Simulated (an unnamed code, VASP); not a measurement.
# Cs3H: VASP beside the unnamed code

```xyz
4
Lattice="-2.2941 4.6859 7.3469 2.2941 -4.6859 7.3469 2.2941 4.6859 -7.3469" Properties=species:S:1:pos:R:3 pbc="T T T"
Cs    0.0000    0.0000    9.4386
Cs    0.0000    0.0000    5.2553
Cs    2.2941    0.0000    0.0000
H     0.0000    4.6859    0.0000
```

Change from the starting cell: species swapped into the TiMo3 type (Immm, No. 71).

Alike in both runs: functional PBE; k mesh 6 × 6 × 6; occupations gaussian, width 0.1 eV; no spin polarisation.

The unnamed code relaxed the structure, and its values are those at the end. VASP's run is a single point on that final structure, the one shown.

```csv
,VASP,unnamed code
version,VASP 6.6.1,unnamed code
potentials or method,"VASP PAW PBE potentials, release 64 (Cs_sv, H)","scalar-relativistic, plane waves, PAW"
plane-wave cutoff (eV),520,420
valence electrons in the cell,28,28
```

```tsv
	VASP	unnamed code	unnamed code less VASP
gap on the k mesh at the Fermi level (eV)	none	none	-
pressure (GPa)	0.0	0.0	+0.01
rms of the force components (eV/Å)	0.004	0.002	-0.0022
```

A gap of «none» marks a metal or a gap that the smearing closes.

Spin-orbit coupling is off throughout.

Run times:

|  | VASP | unnamed code |
| --- | --- | --- |
| wall time | not given | 221 s |
| run on | 1 core | 1 thread |
| processor | virtual AMD Turin | Intel Xeon Platinum 8375C (Ice Lake) |
| launch command | `mpirun -np 1 vasp_std > vasp.out` | `dft run input.yaml --threads 1 --pin off --max-ram 2560MiB --backend cpu --events-out ev --progress --plain --runs-dir out` |

Each run was timed once on a host shared with other jobs, which can slow it. The unnamed code's time covers its whole relaxation, of 17 steps. The unnamed code was a development build. These times show the scale of the cost.
